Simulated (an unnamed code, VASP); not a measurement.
## C in VASP and in the unnamed code

```
C
1.0
     1.23240    0.71152    6.93554
    -1.23240    0.71152    6.93554
     0.00000   -1.42305    6.93554
C
4
Direct
  0.08112 0.08112 0.08112
  0.91888 0.91888 0.91888
  0.25219 0.25219 0.25219
  0.74781 0.74781 0.74781
```

Alike in both runs: functional PBE; dispersion D3(BJ); k mesh 18 × 18 × 18; occupations gaussian, width 0.01 eV; no spin polarisation.

The unnamed code relaxed the structure, and its values are those at the end. VASP's run is a single point on that final structure, the one shown.

|  | VASP | unnamed code |
| --- | --- | --- |
| version | VASP 6.6.1 | unnamed code |
| potentials or method | VASP PAW PBE potentials, release 64 (C) | scalar-relativistic, plane waves, PAW |
| plane-wave cutoff (eV) | 520 | 520 |
| valence electrons in the cell | 16 | 16 |

VASP gave:

* gap on the k mesh at the Fermi level (eV): 0.24
* least direct gap on the mesh (eV): 0.24
* pressure (GPa): 0.4

Q: Which values does the unnamed code return?

A: gap on the k mesh at the Fermi level (eV): 0.24; least direct gap on the mesh (eV): 0.24; pressure (GPa): 0.0.

Cost of the runs:

- unnamed code: 51 s of wall time on 2 threads of an Arm Neoverse N1, started by `dft run input.yaml --threads 2 --pin off --max-ram 4096MiB --backend cpu --events-out ev --progress --plain --runs-dir out`.

Each time is that of a single run on a shared host, so it is rough. The unnamed code's time covers its whole relaxation, of 2 steps. The unnamed code was a development build. These times show the scale of the cost.
